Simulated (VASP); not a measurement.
Input of a VASP 6.6.1 run:

The input INCAR:

```
SYSTEM = MgSnO2
ALGO     = Normal         ! electronic algorithm
EDIFF    = 1E-6           ! SCF threshold, eV
EDIFFG   = -0.01          ! ionic threshold
ENCUT    = 600            ! plane-wave cutoff, eV
GGA      = PE             ! functional
IBRION   = 2              ! ionic algorithm
ISIF     = 3              ! what is computed and relaxed
ISMEAR   = 0              ! smearing method
LASPH    = .TRUE.         ! aspherical terms in the spheres
LCHARG   = .FALSE.        ! write CHGCAR
LREAL    = .FALSE.        ! projectors in reciprocal space
LWAVE    = .FALSE.        ! write WAVECAR
NELM     = 80             ! most SCF steps
NSW      = 100            ! ionic steps
PREC     = Accurate       ! precision mode
SIGMA    = 0.02           ! smearing width, eV
```

File KPOINTS:

```
k-points
0
G
  12 12 6
  0 0 0
```

POSCAR

```
MgSnO2
1.0
    3.1842744927      0.0000000000      0.0000000000
   -1.5921372463      2.7576626033      0.0000000000
    0.0000000000      0.0000000000      5.9367077384
Mg Sn O
1 1 2
Direct
    0.0000000000      0.0000000000      0.0000000000
    0.0000000000      0.0000000000      0.5000000000
    0.3333333333      0.6666666667      0.8016739678
    0.6666666667      0.3333333333      0.1983260322
```

Potentials or basis: VASP PAW PBE potentials, release 64 (Mg, Sn_d, O).

Launch:

```bash
$ cat potpaw_PBE.64/Mg/POTCAR potpaw_PBE.64/Sn_d/POTCAR potpaw_PBE.64/O/POTCAR > POTCAR
$ mpirun -np 1 vasp_std > vasp.out
```

Q: Estimate the space group after relaxing (to 0.1 Å).

A: P-3m1 (No. 164).

Q: What does it give for the relaxed cell?

A: a = 3.178 Å, b = 3.178 Å, c = 5.935 Å, α = 90.00°, β = 90.00°, γ = 120.00°.

The path:
| step | energy change (eV) | largest force (eV/Å) | pressure (GPa) | volume (Å³) |
| --- | --- | --- | --- | --- |
| 1 | 0.0000 | 0.0363 | -0.38 | 52.13 |
| 2 | -0.0003 | 0.0203 | 0.15 | 51.90 |
| 3 | -0.0003 | 0.0227 | 0.04 | 51.93 |
| 4 | -0.0003 | 0.0221 | 0.09 | 51.92 |
| 5 | -0.0004 | 0.0043 | 0.01 | 51.93 |

Cost: the PBE cell relaxation behind this (4 atoms in its input) took 2 min of wall time on one MPI rank of AMD EPYC 9R45 (Zen 5). The host was shared with other jobs, which can slow a run.
